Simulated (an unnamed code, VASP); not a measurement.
TiCo: VASP beside the unnamed code

File INCAR:

```
  PREC = Accurate
  ENCUT = 520
  EDIFF = 1E-6
  ISMEAR = 0
  SIGMA = 0.15
  LREAL = False
  LASPH = True
  NELM = 150
  ALGO = Normal
  ISIF = 2
  LWAVE = False
  LCHARG = False
  ISPIN = 2
  MAGMOM = 0 0.4
  LORBIT = 11
  LMAXMIX = 4
  GGA = PS
  NBANDS = 22
```

Contents of KPOINTS:

```
Automatic mesh
0
Gamma
  16 16 16
```

The input POSCAR:

```
TiCo
1.0
    2.9861109900      0.0000000000      0.0000000000
    0.0000000000      3.1652776494      0.0000000000
    0.0000000000      0.0000000000      2.9861109900
Ti Co
1 1
Direct
    0.0000000000      0.0000000000      0.0000000000
    0.5000000000      0.5000000000      0.5000000000
```

Input for the unnamed code:

```yaml
crystal:
  lattice:
    - [2.98611099, 0.0, 0.0]
    - [0.0, 3.1652776494, 0.0]
    - [0.0, 0.0, 2.98611099]
  atoms:
    - { symbol: Ti, position: [0.0, 0.0, 0.0] }
    - { symbol: Co, position: [0.5, 0.5, 0.5], spin: 0.4 }
basis:
  ecutwfc: 420
kpoints:
  mp_grid: { grid: [16, 16, 16] }
hamiltonian:
  xc: pbesol
scf:
  occupations: { method: gaussian, width: 0.15 }
output:
  forces: true
  stress: true
  eigenvalues: true
  populations: true
  write_density: true
  write_potential: true
  elf: true
  volumetric_format: npy
magnetization:
  spin_polarized: true
```

Change from the starting cell: strain +0.0600 x Voigt [0, 1, 0, 0, 0, 0], atoms carried along.

Alike in both runs: task single point; functional PBEsol; k mesh 16 × 16 × 16; occupations gaussian, width 0.15 eV; collinear spin.

|  | VASP | unnamed code |
| --- | --- | --- |
| version | VASP 6.6.1 | unnamed code |
| potentials or method | VASP PAW PBE potentials, release 64 (Ti_sv, Co) | scalar-relativistic, plane waves, PAW |
| plane-wave cutoff (eV) | 520 | 420 |
| valence electrons in the cell | 21 | 29 |

|  | VASP | unnamed code | unnamed code less VASP |
| --- | --- | --- | --- |
| gap on the k mesh at the Fermi level (eV) | none | none | - |
| pressure (GPa) | -17.3 | -15.6 | +1.63 |
| traceless stress, the component that is largest in VASP (GPa) | -1.83 | -3.67 | -1.842 |
| net moment per atom (μB) | 0.00 | 0.38 | +0.379 |
| size of the moment on the site where the two differ most (μB) | 0.01 | 0.91 | +0.896 |

The net moments are unlike, so the other rows may belong to different states. VASP's potentials were made for PBE, not for PBEsol. Site moments also hang on the region over which each program counts them. A gap of «none» marks a metal or a gap that the smearing closes. VASP's potentials hold 21 valence electrons a cell and the unnamed code's 29, so a difference there can come from the potentials and not from the codes.

How long it took:

- unnamed code: 33 s of wall time on 1 thread of an AMD EPYC 7R43 (Zen 3), started by `dft run input.yaml --threads 1 --pin off --max-ram 2560MiB --backend cpu --events-out ev --progress --plain --runs-dir out`.

Each run was timed once on a host shared with other jobs, which can slow it. A time includes anything else that the run computed. The unnamed code was a development build.
